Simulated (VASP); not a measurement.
# GaP in VASP: a series of runs

GaP is run at these levels: PBE+D3(BJ); tasks: single point.

Everything below comes from runs of VASP 6.6.1. Logs are shortened: lines on timing, memory, paths and dates and some standing lists are left out, and cuts for length are marked.

**1. The cell of the first run**

The cell holds a slab with vacuum, 4 atoms: a = 3.881 Å, b = 3.881 Å, c = 18.291 Å, α = 90.00°, β = 90.00°, γ = 120.00°.

**2. Single point, PBE+D3(BJ)**

Input file INCAR:

```
ALGO = Normal ; DIPOL = 0.5 0.5 0.392
EDIFF = 1E-6 ; ENCUT = 400
GGA = PE ; GGA_COMPAT = False
IDIPOL = 3 ; ISIF = 2
ISMEAR = 0 ; IVDW = 12
LASPH = True ; LCHARG = False
LDIPOL = True ; LREAL = False
LWAVE = False ; NBANDS = 26
NELM = 120 ; NELMDL = -8
PREC = Accurate ; SIGMA = 0.05
```

Input file KPOINTS:

```
k-points
0
Gamma
  9 9 1
```

Input file POSCAR:

```
GaP
1.0
    3.8810979877      0.0000000000      0.0000000000
   -1.9405489939      3.3611294519      0.0000000000
    0.0000000000      0.0000000000     18.2908083458
Ga P
2 2
Direct
    0.3333333333      0.6666666667      0.2676428554
    1.3333333333     -0.3333333333      0.5385660469
    0.6666666667      0.3333333333      0.2460252119
    1.0000000000      0.0000000000      0.5169484035
```

Potentials or basis: VASP PAW PBE potentials, release 64 (Ga_d, P).

On the command line:

```bash
$ cat potpaw_PBE.64/Ga_d/POTCAR potpaw_PBE.64/P/POTCAR > POTCAR
$ mpirun -np 1 vasp_std > vasp.out
```

OUTCAR:

```text
EDIFF = 1E-6
   ENCUT = 400
   GGA = PE
   ISIF = 2
   ISMEAR = 0
   IVDW = 12
   LASPH = True
   LREAL = False
   NELM = 120
   NELMDL = -8
   PREC = Accurate
 IVDW          = 12

 ion  position               nearest neighbor table
   1  0.333  0.667  0.268-   3 2.28   3 2.28   3 2.28
   2  0.333  0.667  0.539-   4 2.28   4 2.28   4 2.28
   3  0.667  0.333  0.246-   1 2.28   1 2.28   1 2.28
   4  0.000  0.000  0.517-   2 2.28   2 2.28   2 2.28

  LATTYP: Found a hexagonal cell.
 ALAT       =     3.8810979877
 C/A-ratio  =     4.7127922057

  Lattice vectors:

 A1 = (   3.8810979877,   0.0000000000,   0.0000000000)
 A2 = (  -1.9405489939,   3.3611294519,   0.0000000000)
 A3 = (   0.0000000000,   0.0000000000,  18.2908083458)

Analysis of symmetry for initial positions (statically):
=====================================================================
 Subroutine PRICEL returns:
 Original cell was already a primitive cell.

 Routine SETGRP: Setting up the symmetry group for a
 hexagonal supercell.

 Subroutine GETGRP returns: Found  6 space group operations
 (whereof  6 operations were pure point group operations)
 out of a pool of 24 trial point group operations.

The static configuration has the point symmetry C_3v.

Analysis of symmetry for dynamics (positions and initial velocities):
=====================================================================
 Subroutine PRICEL returns:
 Original cell was already a primitive cell.

 Routine SETGRP: Setting up the symmetry group for a
 hexagonal supercell.

 Subroutine GETGRP returns: Found  6 space group operations
 (whereof  6 operations were pure point group operations)
 out of a pool of 24 trial point group operations.

The dynamic configuration has the point symmetry C_3v.

 Subroutine INISYM returns: Found  6 space group operations
 (whereof  6 operations are pure point group operations),
 and found     1 'primitive' translations

----------------------------------------------------------------------------------------

                                     Primitive cell

  volume of cell :     238.6013

  direct lattice vectors                    reciprocal lattice vectors
     3.881097988  0.000000000  0.000000000     0.257659045  0.148759519  0.000000000
    -1.940548994  3.361129452  0.000000000     0.000000000  0.297519038  0.000000000
     0.000000000  0.000000000 18.290808346     0.000000000  0.000000000  0.054672269

  length of vectors
     3.881097988  3.881097988 18.290808346     0.297519038  0.297519038  0.054672269

  position of ions in fractional coordinates (direct lattice)
     0.333333333  0.666666667  0.267642855
     0.333333333  0.666666667  0.538566047
     0.666666667  0.333333333  0.246025212
     0.000000000  0.000000000  0.516948404

  ion indices of the primitive-cell ions
   primitive index   ion index
                 1           1
                 2           2
                 3           3
                 4           4

----------------------------------------------------------------------------------------

 KPOINTS: k-points

Automatic generation of k-mesh.
 Grid dimensions read from file:
 generate k-points for:    9    9    1

 Generating k-lattice:

  Cartesian coordinates                     Fractional coordinates (reciprocal lattice)
     0.028628783  0.016528835  0.000000000     0.111111111  0.000000000  0.000000000
     0.000000000  0.033057671  0.000000000     0.000000000  0.111111111  0.000000000
     0.000000000  0.000000000  0.054672269     0.000000000  0.000000000  1.000000000

  Length of vectors
     0.033057671  0.033057671  0.054672269

  Shift w.r.t. Gamma in fractional coordinates (k-lattice)
     0.000000000  0.000000000  0.000000000

 Subroutine IBZKPT returns following result:
 ===========================================

 Found     12 irreducible k-points:

 Following reciprocal coordinates:
            Coordinates               Weight
  0.000000  0.000000  0.000000      1.000000
  0.111111 -0.000000  0.000000      6.000000
  0.222222  0.000000  0.000000      6.000000
  0.333333 -0.000000  0.000000      6.000000
  0.444444  0.000000  0.000000      6.000000
  0.111111  0.111111  0.000000      6.000000
  0.222222  0.111111  0.000000     12.000000
  0.333333  0.111111  0.000000     12.000000
  0.444444  0.111111  0.000000      6.000000
  0.222222  0.222222  0.000000      6.000000
  0.333333  0.222222  0.000000     12.000000
  0.333333  0.333333  0.000000      2.000000
   k-points           NKPTS =     12   k-points in BZ     NKDIM =     12   number of bands    NBANDS=     26
   number of dos      NEDOS =    301   number of ions     NIONS =      4
   total plane-waves  NPLWV =  94080
   dimension x,y,z NGX =    28 NGY =   28 NGZ =  120
   dimension x,y,z NGXF=    56 NGYF=   56 NGZF=  240
   ions per type =               2   2
   NGX,Y,Z   is equivalent  to a cutoff of  11.99, 11.99, 10.91 a.u.
   NGXF,Y,Z  is equivalent  to a cutoff of  23.99, 23.99, 21.81 a.u.
 SYSTEM =  unknown system
   PREC   = accura    normal or accurate (medium, high low for compatibility)
   ISTART =      0    job   : 0-new  1-cont  2-samecut
   ICHARG =      2    charge: 1-file 2-atom 10-const
   ISPIN  =      1    spin polarized calculation?
   LNONCOLLINEAR =      F non collinear calculations
   LSORBIT =      F    spin-orbit coupling
   LASPH  =      T    aspherical Exc in radial PAW
   ENCUT  =  400.0 eV  29.40 Ry    5.42 a.u.   6.33  6.33 29.83*2*pi/ulx,y,z
   NELM   =    120;   NELMIN=  2; NELMDL= -8     # of ELM steps
   EDIFF  = 0.1E-05   stopping-criterion for ELM
   LREAL  =      F    real-space projection
   EDIFFG = 0.1E-04   stopping-criterion for IOM
   NSW    =      0    number of steps for IOM
   IBRION =     -1    ionic relax: 0-MD 1-quasi-New 2-CG
   NFREE  =      0    steps in history (QN), initial steepest desc. (CG)
   ISIF   =      2    stress and relaxation
   ISYM   =      2    0-nonsym 1-usesym 2-fastsym
   POTIM  = 0.5000    time-step for ionic-motion
   TEBEG  =    0.0;   TEEND  =   0.0 temperature during run
   PSTRESS=    0.0 pullay stress
   NELECT =      36.0000    total number of electrons
   NUPDOWN=      -1.0000    fix difference up-down
   EMIN   =  10.00;   EMAX   =-10.00  energy-range for DOS
   EFERMI =   0.00;   METHOD = LEGACY
   ISMEAR =     0;   SIGMA  =   0.05  broadening in eV -4-tet -1-fermi 0-gaus
   EFERMI_NEDOS =   21; number of points for ismear=-14 and -15
   IALGO  =     38    algorithm
   IMIX   =      4    mixing-type and parameters
     AMIX     =   0.40;   BMIX     =  1.00
     AMIX_MAG =   1.60;   BMIX_MAG =  1.00
  volume/ion in A,a.u.               =      59.65       402.54
  Fermi-wavevector in a.u.,A,eV,Ry     =   0.871535  1.646962 10.334618  0.759573
  Thomas-Fermi vector in A             =   1.990656
   LORBIT       =      0    0 simple, 1 ext, 2 COOP (PROOUT), +10 PAW based schemes
   GGA     = PE    functional components
   LHFCALC =     F    Hartree Fock is set to
   AEXX    =    0.0000 exact exchange contribution
   IVDW    =    12    specifies the selected vdW correction
   LEPSILON=     F    determine dielectric tensor
   LRPA    =     F    only Hartree local field effects (RPA)
 non-spin polarized calculation
 Gauss-broadening in eV      SIGMA  =   0.05
  energy-cutoff  :      400.00
  volume of cell :      238.60
 maximum number of plane-waves:      4367
 NGX is ok and might be reduce to    28
   NGX = 13   NGY = 13   NGZ = 59

 number of electron      35.9999986 magnetization

 dipolmoment           0.000000      0.000000     -0.113010 electrons x Angstroem

 Free energy of the ion-electron system (eV)
  ---------------------------------------------------
  ext. energy  EPLUGINS =         0.00000000
  ---------------------------------------------------
  free energy    TOTEN  =       -16.52950699 eV

  energy without entropy =      -16.52950699  energy(sigma->0) =      -16.52950699

 E-fermi :  -1.4601     XC(G=0):  -4.3807

 val. band max:       -1.7054859462   @ k =   0.3333   0.3333   0.0000
 cond. band min:      -0.7118324126   @ k =   0.0000   0.0000   0.0000
 fundamental gap:      0.9936535336
 Fermi energy:        -1.4601204228

 k-point     1 :       0.0000    0.0000    0.0000
  band No.  band energies     occupation
      1     -16.9990      2.00000
      2     -16.8652      2.00000
      3     -16.8652      2.00000
      4     -16.8045      2.00000
      5     -16.8045      2.00000
      6     -16.2254      2.00000
[... 18 lines left out ...]
     25       3.1918      0.00000
     26       3.1918      0.00000

 k-point     2 :       0.1111   -0.0000    0.0000
  band No.  band energies     occupation
      1     -16.9923      2.00000
      2     -16.8687      2.00000
      3     -16.8611      2.00000
      4     -16.8064      2.00000
      5     -16.8024      2.00000
      6     -16.2187      2.00000
[... 18 lines left out ...]
     25       3.1728      0.00000
     26       3.2819      0.00000

 k-point     3 :       0.2222    0.0000    0.0000
  band No.  band energies     occupation
      1     -16.9781      2.00000
      2     -16.8758      2.00000
      3     -16.8528      2.00000
      4     -16.8113      2.00000
      5     -16.7954      2.00000
      6     -16.2045      2.00000
[... 224 lines left out ...]
 k-point    11 :       0.3333    0.2222    0.0000
  band No.  band energies     occupation
      1     -16.9451      2.00000
      2     -16.8888      2.00000
      3     -16.8474      2.00000
      4     -16.8164      2.00000
      5     -16.7812      2.00000
      6     -16.1715      2.00000
[... 18 lines left out ...]
     25       4.6653      0.00000
     26       5.1654      0.00000

 k-point    12 :       0.3333    0.3333    0.0000
  band No.  band energies     occupation
      1     -16.9359      2.00000
      2     -16.8934      2.00000
      3     -16.8484      2.00000
      4     -16.8152      2.00000
      5     -16.7834      2.00000
      6     -16.1623      2.00000
[... 18 lines left out ...]
     25       5.1582      0.00000
     26       5.4550      0.00000

------------------------ aborting loop because EDIFF is reached ----------------------------------------

 vacuum level on the upper side and lower side of the slab       (xc-potential included)        -0.898         0.618

 Edisp (eV)   -0.61916

 E8    (eV) :    -0.2675

  FORCE on cell =-STRESS in cart. coord.  units (eV):
  Direction    XX          YY          ZZ          XY          YZ          ZX
  --------------------------------------------------------------------------------------
  -------------------------------------------------------------------------------------
  Total      -0.25277    -0.25277    -0.51436     0.00000     0.00000     0.00000
  in kB      -1.69733    -1.69733    -3.45387     0.00000     0.00000     0.00000
  external pressure =       -2.28 kB  Pullay stress =        0.00 kB

 VOLUME and BASIS-vectors are now :
 -----------------------------------------------------------------------------
  energy-cutoff  :      400.00
  volume of cell :      238.60
      direct lattice vectors                 reciprocal lattice vectors
     3.881097988  0.000000000  0.000000000     0.257659045  0.148759519  0.000000000
    -1.940548994  3.361129452  0.000000000     0.000000000  0.297519038  0.000000000
     0.000000000  0.000000000 18.290808346     0.000000000  0.000000000  0.054672269

 POSITION                                       TOTAL-FORCE (eV/Angst)
 -----------------------------------------------------------------------------------
     -0.00000      2.24075      4.89540        -0.000000      0.000000      0.057388
     -0.00000      2.24075      9.85081         0.000000      0.000000     -0.024978
      1.94055      1.12038      4.50000         0.000000     -0.000000      0.025048
      0.00000      0.00000      9.45540         0.000000     -0.000000     -0.057458
 -----------------------------------------------------------------------------------
    total drift:                               -0.000006      0.000002     -0.001326

  FREE ENERGIE OF THE ION-ELECTRON SYSTEM (eV)
  ---------------------------------------------------
  free  energy   TOTEN  =       -17.1486639544 eV

  energy  without entropy=      -17.1486639544  energy(sigma->0) =      -17.14866395

 vacuum level on the upper side and lower side of the slab         2.341         3.924
```

It took 1.7 min on 1 thread of Intel Xeon 6975P-C (Granite Rapids), shared host; peak memory 0.3 GiB.

Results:

```yaml
Free_energy: -17.1487 eV
Largest_force: 0.057 eV/Å
Band_gap_on_the_k_mesh: 0.99 eV, indirect (least direct gap 1.36 eV)
Dispersion_energy_per_atom: -0.155 eV
```

Forces on the atoms (eV/Å):
```
Ga   0.000  0.000  0.057
Ga   0.000  0.000 -0.025
P    0.000  0.000  0.025
P    0.000  0.000 -0.057
```

Levels at points of the mesh, in eV from the valence-band top:
```
           k point  band 16  band 17  band 18  band 19  band 20  band 21
(0.00, 0.00, 0.00)    -1.19    -0.42    -0.42     0.99     1.78     3.01
```

**3. Single point, PBE+D3(BJ)**

Input file INCAR:

```
  PREC = Accurate
  ENCUT = 400
  EDIFF = 1E-6
  ISMEAR = 0
  SIGMA = 0.05
  LREAL = F
  LASPH = T
  NELM = 120
  ALGO = Normal
  ISIF = 2
  LWAVE = F
  LCHARG = T
  LDIPOL = T
  IDIPOL = 3
  DIPOL = 0.5 0.5 0.367
  GGA = PE
  IVDW = 12
  LELF = T
  LVHAR = T
  LVACPOTAV = T
  NBANDS = 26
  GGA_COMPAT = F
  NELMDL = -8
```

Input file KPOINTS:

```
regular mesh
0
Gamma
  9 9 1
```

Input file POSCAR:

```
GaP
1.0
    3.8810979877      0.0000000000      0.0000000000
   -1.9405489939      3.3611294519      0.0000000000
    0.0000000000      0.0000000000     18.2908083458
Ga P
2 2
Direct
    0.3333333333      0.6666666667      0.2676428554
    0.6666666667      0.3333333333      0.4877208365
    0.6666666667      0.3333333333      0.2460252119
    0.3333333333      0.6666666667      0.4661031930
```

Potentials or basis: VASP PAW PBE potentials, release 64 (Ga_d, P).

On the command line:

```bash
$ cat potpaw_PBE.64/Ga_d/POTCAR potpaw_PBE.64/P/POTCAR > POTCAR
$ mpirun -np 1 vasp_std > vasp.out
```

Run time: 1.9 min. Hardware: 1 thread of Intel Xeon 6975P-C (Granite Rapids), shared host; peak memory 0.3 GiB.

It converged, with:

| Property | Result |
| --- | --- |
| Free energy | -17.2801 eV |
| Largest force | 0.172 eV/Å |
| Band gap on the k mesh | 0.85 eV, indirect (least direct gap 1.17 eV) |
| Dispersion energy per atom | -0.178 eV |

Forces in eV/Å, atoms in the order of the input:
```
Ga   0.000  0.000  0.172
Ga   0.000  0.000 -0.081
P    0.000  0.000 -0.002
P    0.000  0.000 -0.089
```

Levels at points of the mesh, in eV from the valence-band top:
| k point | band 15 | band 16 | band 17 | band 18 | band 19 | band 20 | band 21 | band 22 |
| --- | --- | --- | --- | --- | --- | --- | --- | --- |
| (0.00, 0.00, 0.00) | -1.40 | -1.40 | -0.32 | -0.32 | 0.85 | 1.84 | 2.89 | 3.92 |

**4. Single point, PBE+D3(BJ)**

Input file INCAR:

```
SYSTEM = GaP
PREC = Accurate ; ENCUT = 400
EDIFF = 1E-6 ; ISMEAR = 0
SIGMA = 0.05 ; LREAL = .False.
LASPH = .True. ; NELM = 120
ALGO = Normal ; ISIF = 2
LWAVE = .False. ; LCHARG = .False.
LDIPOL = .True. ; IDIPOL = 3
DIPOL = 0.5 0.5 0.381 ; GGA = PE
IVDW = 12 ; NBANDS = 26
GGA_COMPAT = .False. ; NELMDL = -8
```

Input file KPOINTS:

```
regular mesh
0
Gamma
  9 9 1
  0 0 0
```

Input file POSCAR:

```
GaP
1.0
    3.8810979877      0.0000000000      0.0000000000
   -1.9405489939      3.3611294519      0.0000000000
    0.0000000000      0.0000000000     18.2908083458
Ga P
2 2
Direct
    0.3333333333      0.6666666667      0.2676428554
    0.6666666667      0.3333333333      0.5166971392
    0.6666666667      0.3333333333      0.2460252119
    0.3333333333      0.6666666667      0.4950794958
```

On the command line:

```bash
$ cat potpaw_PBE.64/Ga_d/POTCAR potpaw_PBE.64/P/POTCAR > POTCAR
$ mpirun -np 1 vasp_std > vasp.out
```

Wall time 2 min (1 thread of Intel Xeon 6975P-C (Granite Rapids), shared host); peak memory 0.3 GiB.

The run converged. Its results:

```yaml
Free_energy: -17.2002 eV
Largest_force: 0.104 eV/Å
Band_gap_on_the_k_mesh: 0.88 eV, indirect (least direct gap 1.27 eV)
Dispersion_energy_per_atom: -0.163 eV
```

Forces on the atoms (eV/Å):
```
Ga   0.000  0.000  0.104
Ga   0.000  0.000 -0.057
P    0.000  0.000  0.024
P    0.000  0.000 -0.072
```

Levels at points of the mesh, in eV from the valence-band top:
```
           k point  band 14  band 15  band 16  band 17  band 18  band 19  band 20  band 21  band 22  band 23
(0.00, 0.00, 0.00)    -2.18    -1.33    -1.33    -0.39    -0.39     0.88     1.79     2.90     3.99     3.99
```

(Continued in part 2 of 2.)
